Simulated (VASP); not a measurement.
# Al in VASP: single point with PBE+D3(BJ)

Aim: the single point of Al with PBE+D3(BJ).

Program: VASP 6.6.1. These are calculated values, not measurements. Logs are shortened: lines on timing, memory, paths and dates and some standing lists are left out, and cuts for length are marked.

**1. The cell of the first run**

The cell holds a slab with vacuum, 4 atoms: a = 2.886 Å, b = 2.886 Å, c = 28.350 Å, α = 90.00°, β = 90.00°, γ = 120.00°.

**2. Single point, PBE+D3(BJ)**

Input file INCAR:

```
PREC = Accurate
ENCUT = 400
EDIFF = 1E-6
ISMEAR = 1
SIGMA = 0.1
LREAL = False
LASPH = True
NELM = 120
ALGO = Normal
ISIF = 2
LWAVE = False
LCHARG = False
LDIPOL = True
IDIPOL = 3
DIPOL = 0.5 0.5 0.667
GGA = PE
IVDW = 12
NBANDS = 14
GGA_COMPAT = False
NELMDL = -8
```

Input file KPOINTS:

```
regular mesh
0
Gamma
  15 15 1
```

Input file POSCAR:

```
Al
1.0
    2.8856570693      0.0000000000      0.0000000000
   -1.4428285347      2.4990523286      0.0000000000
    0.0000000000      0.0000000000     28.3497085732
Al
4
Direct
    0.6666666667      0.3333333333      0.5458416967
    0.3333333333      0.6666666667      0.6261792789
    0.0000000000      1.0000000000      0.7069059708
    0.6666666667      0.3333333333      0.7891692568
```

Potentials or basis: VASP PAW PBE potentials, release 64 (Al).

Launch:

```bash
$ cat potpaw_PBE.64/Al/POTCAR > POTCAR
$ mpirun -np 1 vasp_std > vasp.out
```

OUTCAR:

```text
PREC = Accurate
   ENCUT = 400
   EDIFF = 1E-6
   ISMEAR = 1
   LREAL = False
   LASPH = True
   NELM = 120
   ISIF = 2
   GGA = PE
   IVDW = 12
   NELMDL = -8
 IVDW          = 12

 ion  position               nearest neighbor table
   1  0.667  0.333  0.546-   2 2.82   2 2.82   2 2.82
   2  0.333  0.667  0.626-   1 2.82   1 2.82   1 2.82   3 2.83   3 2.83   3 2.83
   3  0.000  0.000  0.707-   2 2.83   2 2.83   2 2.83   4 2.87   4 2.87   4 2.87
   4  0.667  0.333  0.789-   3 2.87   3 2.87   3 2.87

  LATTYP: Found a hexagonal cell.
 ALAT       =     2.8856570693
 C/A-ratio  =     9.8243512283

  Lattice vectors:

 A1 = (   2.8856570693,   0.0000000000,   0.0000000000)
 A2 = (  -1.4428285347,   2.4990523286,   0.0000000000)
 A3 = (   0.0000000000,   0.0000000000,  28.3497085732)

Analysis of symmetry for initial positions (statically):
=====================================================================
 Subroutine PRICEL returns:
 Original cell was already a primitive cell.

 Routine SETGRP: Setting up the symmetry group for a
 hexagonal supercell.

 Subroutine GETGRP returns: Found  6 space group operations
 (whereof  6 operations were pure point group operations)
 out of a pool of 24 trial point group operations.

The static configuration has the point symmetry C_3v.

Analysis of symmetry for dynamics (positions and initial velocities):
=====================================================================
 Subroutine PRICEL returns:
 Original cell was already a primitive cell.

 Routine SETGRP: Setting up the symmetry group for a
 hexagonal supercell.

 Subroutine GETGRP returns: Found  6 space group operations
 (whereof  6 operations were pure point group operations)
 out of a pool of 24 trial point group operations.

The dynamic configuration has the point symmetry C_3v.

 Subroutine INISYM returns: Found  6 space group operations
 (whereof  6 operations are pure point group operations),
 and found     1 'primitive' translations

----------------------------------------------------------------------------------------

                                     Primitive cell

  volume of cell :     204.4413

  direct lattice vectors                    reciprocal lattice vectors
     2.885657069  0.000000000  0.000000000     0.346541525  0.200075842  0.000000000
    -1.442828535  2.499052329  0.000000000     0.000000000  0.400151685  0.000000000
     0.000000000  0.000000000 28.349708573     0.000000000  0.000000000  0.035273731

  length of vectors
     2.885657069  2.885657069 28.349708573     0.400151685  0.400151685  0.035273731

  position of ions in fractional coordinates (direct lattice)
     0.666666667  0.333333333  0.545841697
     0.333333333  0.666666667  0.626179279
     0.000000000  0.000000000  0.706905971
     0.666666667  0.333333333  0.789169257

  ion indices of the primitive-cell ions
   primitive index   ion index
                 1           1
                 2           2
                 3           3
                 4           4

----------------------------------------------------------------------------------------

 KPOINTS: regular mesh

Automatic generation of k-mesh.
 Grid dimensions read from file:
 generate k-points for:   15   15    1

 Generating k-lattice:

  Cartesian coordinates                     Fractional coordinates (reciprocal lattice)
     0.023102768  0.013338389  0.000000000     0.066666667  0.000000000  0.000000000
     0.000000000  0.026676779  0.000000000     0.000000000  0.066666667  0.000000000
     0.000000000  0.000000000  0.035273731     0.000000000  0.000000000  1.000000000

  Length of vectors
     0.026676779  0.026676779  0.035273731

  Shift w.r.t. Gamma in fractional coordinates (k-lattice)
     0.000000000  0.000000000  0.000000000

 Subroutine IBZKPT returns following result:
 ===========================================

 Found     27 irreducible k-points:

 Following reciprocal coordinates:
            Coordinates               Weight
  0.000000  0.000000  0.000000      1.000000
  0.066667  0.000000  0.000000      6.000000
  0.133333  0.000000  0.000000      6.000000
  0.200000  0.000000  0.000000      6.000000
  0.266667  0.000000  0.000000      6.000000
  0.333333  0.000000  0.000000      6.000000
[... 16 lines left out ...]
  0.333333  0.200000  0.000000     12.000000
  0.400000  0.200000  0.000000      6.000000
 [... further k-points ...]
   k-points           NKPTS =     27   k-points in BZ     NKDIM =     27   number of bands    NBANDS=     14
   number of dos      NEDOS =    301   number of ions     NIONS =      4
   total plane-waves  NPLWV =  76800
   dimension x,y,z NGX =    20 NGY =   20 NGZ =  192
   dimension x,y,z NGXF=    40 NGYF=   40 NGZF=  384
   ions per type =               4
   NGX,Y,Z   is equivalent  to a cutoff of  11.52, 11.52, 11.26 a.u.
   NGXF,Y,Z  is equivalent  to a cutoff of  23.04, 23.04, 22.52 a.u.
 SYSTEM =  unknown system
   PREC   = accura    normal or accurate (medium, high low for compatibility)
   ISTART =      0    job   : 0-new  1-cont  2-samecut
   ICHARG =      2    charge: 1-file 2-atom 10-const
   ISPIN  =      1    spin polarized calculation?
   LNONCOLLINEAR =      F non collinear calculations
   LSORBIT =      F    spin-orbit coupling
   LASPH  =      T    aspherical Exc in radial PAW
   ENCUT  =  400.0 eV  29.40 Ry    5.42 a.u.   4.71  4.71 46.23*2*pi/ulx,y,z
   NELM   =    120;   NELMIN=  2; NELMDL= -8     # of ELM steps
   EDIFF  = 0.1E-05   stopping-criterion for ELM
   LREAL  =      F    real-space projection
   EDIFFG = 0.1E-04   stopping-criterion for IOM
   NSW    =      0    number of steps for IOM
   IBRION =     -1    ionic relax: 0-MD 1-quasi-New 2-CG
   NFREE  =      0    steps in history (QN), initial steepest desc. (CG)
   ISIF   =      2    stress and relaxation
   ISYM   =      2    0-nonsym 1-usesym 2-fastsym
   POTIM  = 0.5000    time-step for ionic-motion
   TEBEG  =    0.0;   TEEND  =   0.0 temperature during run
   PSTRESS=    0.0 pullay stress
   NELECT =      12.0000    total number of electrons
   NUPDOWN=      -1.0000    fix difference up-down
   EMIN   =  10.00;   EMAX   =-10.00  energy-range for DOS
   EFERMI =   0.00;   METHOD = LEGACY
   ISMEAR =     1;   SIGMA  =   0.10  broadening in eV -4-tet -1-fermi 0-gaus
   EFERMI_NEDOS =   21; number of points for ismear=-14 and -15
   IALGO  =     38    algorithm
   IMIX   =      4    mixing-type and parameters
     AMIX     =   0.40;   BMIX     =  1.00
     AMIX_MAG =   1.60;   BMIX_MAG =  1.00
  volume/ion in A,a.u.               =      51.11       344.91
  Fermi-wavevector in a.u.,A,eV,Ry     =   0.636227  1.202295  5.507438  0.404785
  Thomas-Fermi vector in A             =   1.700827
   LORBIT       =      0    0 simple, 1 ext, 2 COOP (PROOUT), +10 PAW based schemes
   GGA     = PE    functional components
   LHFCALC =     F    Hartree Fock is set to
   AEXX    =    0.0000 exact exchange contribution
   IVDW    =    12    specifies the selected vdW correction
   LEPSILON=     F    determine dielectric tensor
   LRPA    =     F    only Hartree local field effects (RPA)
 non-spin polarized calculation
 Methfessel and Paxton  Order N= 1 SIGMA  =   0.10
  energy-cutoff  :      400.00
  volume of cell :      204.44
 maximum number of plane-waves:      3753
 NGX is ok and might be reduce to    20

 dipolmoment           0.000000      0.000000      0.000250 electrons x Angstroem

 number of electron      12.0000000 magnetization

 dipolmoment           0.000000      0.000000     -0.000814 electrons x Angstroem

 Free energy of the ion-electron system (eV)
  ---------------------------------------------------
  ext. energy  EPLUGINS =         0.00000000
  ---------------------------------------------------
  free energy    TOTEN  =       -14.19609747 eV

  energy without entropy =      -14.19293019  energy(sigma->0) =      -14.19504171

 E-fermi :  -0.0743     XC(G=0):  -3.9770

 val. band max:       -0.0851639012   @ k =   0.4000   0.2000   0.0000
 cond. band min:      -0.0598259605   @ k =   0.2667   0.2667   0.0000
 fundamental gap:      0.0253379407
 Fermi energy:        -0.0743484845

 k-point     1 :       0.0000    0.0000    0.0000
  band No.  band energies     occupation
      1     -10.8455      2.00000
      2      -9.7528      2.00000
      3      -8.0754      2.00000
      4      -5.7726      2.00000
      5      -3.3434      2.00000
      6      -0.3802      2.00013
      7       2.1616      0.00000
      8       3.4891      0.00000
      9       3.8842      0.00000
     10       4.5275      0.00000
     11       4.7049      0.00000
     12       6.0926      0.00000
     13       6.1582      0.00000
     14       8.0895      0.00000

 k-point     2 :       0.0667    0.0000    0.0000
  band No.  band energies     occupation
      1     -10.7404      2.00000
      2      -9.6483      2.00000
      3      -7.9717      2.00000
      4      -5.6690      2.00000
      5      -3.2448      2.00000
      6      -0.2820      2.01239
      7       2.2597      0.00000
      8       3.5926      0.00000
      9       3.9897      0.00000
     10       4.6302      0.00000
     11       4.8083      0.00000
     12       6.1929      0.00000
     13       6.2534      0.00000
     14       8.1482      0.00000
[... 343 lines left out ...]
      1      -5.7857      2.00000
      2      -4.7278      2.00000
      3      -3.1361      2.00000
      4      -2.7942      2.00000
      5      -1.7690      2.00000
      6      -0.7728      2.00000
      7      -0.0932      1.31232
      8       0.2159     -0.00032
      9       1.2599     -0.00000
     10       1.6210     -0.00000
     11       2.3525      0.00000
     12       3.0493      0.00000
     13       4.3958      0.00000
     14       4.6692      0.00000

 k-point    24 :       0.4000    0.2000    0.0000
  band No.  band energies     occupation
      1      -4.3993      2.00000
      2      -4.3520      2.00000
      3      -3.3587      2.00000
      4      -3.3373      2.00000
      5      -1.9461      2.00000
      6      -1.3702      2.00000
      7      -0.0852      1.18187
      8       0.3118     -0.00000
      9       0.9704     -0.00000
     10       1.4986     -0.00000
     11       2.6991      0.00000
     12       2.9577      0.00000
     13       3.1372      0.00000
     14       5.0063      0.00000

 [... further k-points ...]

------------------------ aborting loop because EDIFF is reached ----------------------------------------

 vacuum level on the upper side and lower side of the slab       (xc-potential included)        -0.191        -0.172

 Edisp (eV)   -1.00451

 E8    (eV) :    -0.4652

  FORCE on cell =-STRESS in cart. coord.  units (eV):
  Direction    XX          YY          ZZ          XY          YZ          ZX
  --------------------------------------------------------------------------------------
  -------------------------------------------------------------------------------------
  Total      -2.58738    -2.58738    -0.49753     0.00000     0.00000     0.00000
  in kB     -20.27696   -20.27696    -3.89906     0.00000     0.00000     0.00000
  external pressure =      -14.82 kB  Pullay stress =        0.00 kB

 VOLUME and BASIS-vectors are now :
 -----------------------------------------------------------------------------
  energy-cutoff  :      400.00
  volume of cell :      204.44
      direct lattice vectors                 reciprocal lattice vectors
     2.885657069  0.000000000  0.000000000     0.346541525  0.200075842  0.000000000
    -1.442828535  2.499052329  0.000000000     0.000000000  0.400151685  0.000000000
     0.000000000  0.000000000 28.349708573     0.000000000  0.000000000  0.035273731

 POSITION                                       TOTAL-FORCE (eV/Angst)
 -----------------------------------------------------------------------------------
      1.44283      0.83302     15.47445        -0.000000      0.000000     -0.043344
     -0.00000      1.66603     17.75200         0.000000     -0.000000      0.184731
      0.00000      0.00000     20.04058         0.000000      0.000000     -0.029345
      1.44283      0.83302     22.37272        -0.000000     -0.000000     -0.112042
 -----------------------------------------------------------------------------------
    total drift:                                0.000000     -0.000000     -0.000025

  FREE ENERGIE OF THE ION-ELECTRON SYSTEM (eV)
  ---------------------------------------------------
  free  energy   TOTEN  =       -15.2006120028 eV

  energy  without entropy=      -15.1974447173  energy(sigma->0) =      -15.19955624

 vacuum level on the upper side and lower side of the slab         3.782         3.800
```

It took 2.1 min on 1 thread of Intel Xeon (Emerald Rapids), shared host; peak memory 0.27 GiB.

What came out:

```yaml
Free_energy: -15.2006 eV
Largest_force: 0.185 eV/Å
Band_gap_on_the_k_mesh: zero (bands 6 and 7 overlap by 1.90 eV)
Dispersion_energy_per_atom: -0.251 eV
```

Forces on the atoms (eV/Å):
```
Al   0.000  0.000 -0.043
Al   0.000  0.000  0.185
Al   0.000  0.000 -0.029
Al   0.000  0.000 -0.112
```

The gap in the log of VASP goes by the Fermi energy; the results here count the filled bands.